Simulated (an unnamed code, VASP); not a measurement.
# Two plane-wave programs on SnSe2

```
Sn Se
1.0
     3.81100    0.00000    0.00000
    -1.90550    3.30042    0.00000
     0.00000    0.00000    6.13600
Sn Se
1 2
Direct
  0.00000 0.00000 0.00000
  0.33333 0.66667 0.24900
  0.66667 0.33333 0.75100
```

Alike in both runs: task single point; functional PBE-based global hybrid with a share of 0.1 of exact exchange; k mesh 6 × 6 × 2; no spin polarisation.

|  | VASP | unnamed code |
| --- | --- | --- |
| version | VASP 6.6.1 | unnamed code |
| potentials or method | VASP PAW PBE potentials, release 64 (Sn_d, Se), cutoff 400 eV | plane waves, PAW |
| occupations | gaussian, width 0.01 eV | fixed |
| valence electrons in the cell | 26 | 46 |

|  | VASP | unnamed code | unnamed code less VASP |
| --- | --- | --- | --- |
| gap on the k mesh at the Fermi level (eV) | 1.43 | 1.42 | -0.009 |

VASP's potentials were made for PBE, not for PBE-based global hybrid. VASP's potentials hold 26 valence electrons a cell and the unnamed code's 46, so a difference there can come from the potentials and not from the codes.

The k mesh is coarse, so the values compare programs but aren't converged.
